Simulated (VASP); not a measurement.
Set up this calculation in VASP 6.6.1, as the native input.

```yaml
Task: single point
Functional: PBE
Potentials_or_basis: VASP PAW PBE potentials, release 64 (Hf_pv, Si, O)
Cutoff: 600 eV
k_mesh: 6 × 6 × 6
Occupations: gaussian, width 0.02 eV
Spin: no spin polarisation
Dipole_correction: no
Further_INCAR_settings: ALGO = Normal; EDIFF = 1e-06; NBANDS = 50
```

The structure of HfSiO4 lies in POSCAR:

```
HfSiO4
1.0
   -3.4039447708      3.4039447708      3.0371869580
    3.4039447708     -3.4039447708      3.0371869580
    3.4039447708      3.4039447708     -3.0371869580
Hf Si O
2 2 8
Direct
    0.0000000000      0.0000000000      0.0000000000
    0.7500000000      0.2500000000      0.5000000000
    0.5000000000      0.5000000000      0.0000000000
    0.2500000000      0.7500000000      0.5000000000
    0.1362000206      0.3175653423      0.8186346784
    0.4989306639      0.3175653423      0.1813653216
    0.2510693361      0.9324346577      0.3186346784
    0.6137999794      0.9324346577      0.6813653216
    0.6824346577      0.8637999794      0.1813653216
    0.6824346577      0.5010693361      0.8186346784
    0.0675653423      0.3862000206      0.3186346784
    0.0675653423      0.7489306639      0.6813653216
```

The input as run:

INCAR

```
ALGO = Normal
EDIFF = 1E-6
ENCUT = 600
GGA = PE
GGA_COMPAT = False
ISIF = 2
ISMEAR = 0
LASPH = True
LCHARG = False
LREAL = False
LWAVE = False
NBANDS = 50
NELM = 120
PREC = Accurate
SIGMA = 0.02
```

KPOINTS

```
k-points
0
Gamma
  6 6 6
```

Potentials or basis: VASP PAW PBE potentials, release 64 (Hf_pv, Si, O).

The run is started by

```bash
$ cat potpaw_PBE.64/Hf_pv/POTCAR potpaw_PBE.64/Si/POTCAR potpaw_PBE.64/O/POTCAR > POTCAR
$ mpirun -np 1 vasp_std > vasp.out
```

Results of the run:

- Pressure: -12.0 GPa
- Largest force: 0.159 eV/Å
- Band gap on the k mesh: 4.95 eV (least direct gap 5.17 eV)

Caveat: the cell stands under tension; spin-orbit coupling is left out, which moves the levels of the heavy elements.

Run time: 13 min on 1 thread of Oxide Virtual Turin-like Processor (shared host), peak memory 0.41 GiB.
